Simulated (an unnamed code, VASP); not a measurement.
# SiB6: VASP beside the unnamed code

```
Si B
1.0
     4.13397    0.00000    0.00000
     0.00000    4.13397    0.00000
     0.00000    0.00000    4.13397
Si B
1 6
Direct
  0.00000 0.00000 0.00000
  0.20044 0.50000 0.50000
  0.50000 0.20044 0.50000
  0.79956 0.50000 0.50000
  0.50000 0.79956 0.50000
  0.50000 0.50000 0.20044
  0.50000 0.50000 0.79956
```

Alike in both runs: functional PBE; k mesh 4 × 4 × 4; occupations gaussian, width 0.1 eV; no spin polarisation.

The unnamed code relaxed the structure, and its values are those at the end. VASP's run is a single point on that final structure, the one shown.

```csv
,VASP,unnamed code
version,VASP 6.6.1,unnamed code
potentials or method,"VASP PAW PBE potentials, release 64 (Si, B)","scalar-relativistic, plane waves, PAW"
plane-wave cutoff (eV),500,420
valence electrons in the cell,22,22
```

```csv
,VASP,unnamed code,unnamed code less VASP
gap on the k mesh at the Fermi level (eV),0.06,0.06,-0.001
least direct gap on the mesh (eV),0.69,0.69,-0.001
pressure (GPa),0.0,-0.1,-0.04
rms of the force components (eV/Å),0.016,0.007,-0.0095
```

Run times:

|  | VASP | unnamed code |
| --- | --- | --- |
| wall time | not given | 13 s |
| run on | 1 core | 1 thread |
| processor | Intel Xeon 8481C | Intel Xeon at 2.5 GHz (Skylake/Cascade Lake) |
| launch command | `mpirun -np 1 vasp_std > vasp.out` | `dft run input.yaml --threads 1 --pin off --max-ram 2560MiB --backend cpu --events-out ev --progress --plain --runs-dir out` |

Each run was timed once on a host shared with other jobs, which can slow it. The unnamed code's time covers its whole relaxation, of 5 steps. The unnamed code was a development build. These times show the scale of the cost.
